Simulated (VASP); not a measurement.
Here is a VASP 6.6.1 calculation.

INCAR

```
PREC = Accurate
ENCUT = 500
EDIFF = 1E-6
ISMEAR = -1
SIGMA = 0.05
LREAL = False
LASPH = True
NELM = 120
ALGO = Normal
ISIF = 2
LWAVE = False
LCHARG = False
GGA = PS
NBANDS = 16
GGA_COMPAT = False
```

The input KPOINTS:

```
regular mesh
0
Gamma
  7 7 7
```

POSCAR

```
AgI
1.0
    0.0000000000      3.1927581514      3.1927581514
    3.1927581514      0.0000000000      3.1927581514
    3.1927581514      3.1927581514      0.0000000000
I Ag
1 1
Direct
    0.7500000000      0.7500000000      0.7500000000
    0.0000000000      0.0000000000      0.0000000000
```

Potentials or basis: VASP PAW PBE potentials, release 64 (I, Ag).

Command:

```console
$ cat potpaw_PBE.64/I/POTCAR potpaw_PBE.64/Ag/POTCAR > POTCAR
$ mpirun -np 1 vasp_std > vasp.out
```

Q: Estimate the pressure.

A: 1.1 GPa.

Q: What does it give for the band gap on the k mesh?

A: 1.20 eV.

Caveat: the PAW data sets were made with another functional, which shifts forces and pressure a little; spin-orbit coupling is left out, which moves the levels of the heavy elements. As with any semilocal functional, this PBEsol gap is likely too small.

Timing: the PBEsol single point behind this (2 atoms in its input) took 34 s on one MPI rank of Intel Xeon 8259CL. The host was shared with other jobs, which can slow a run.
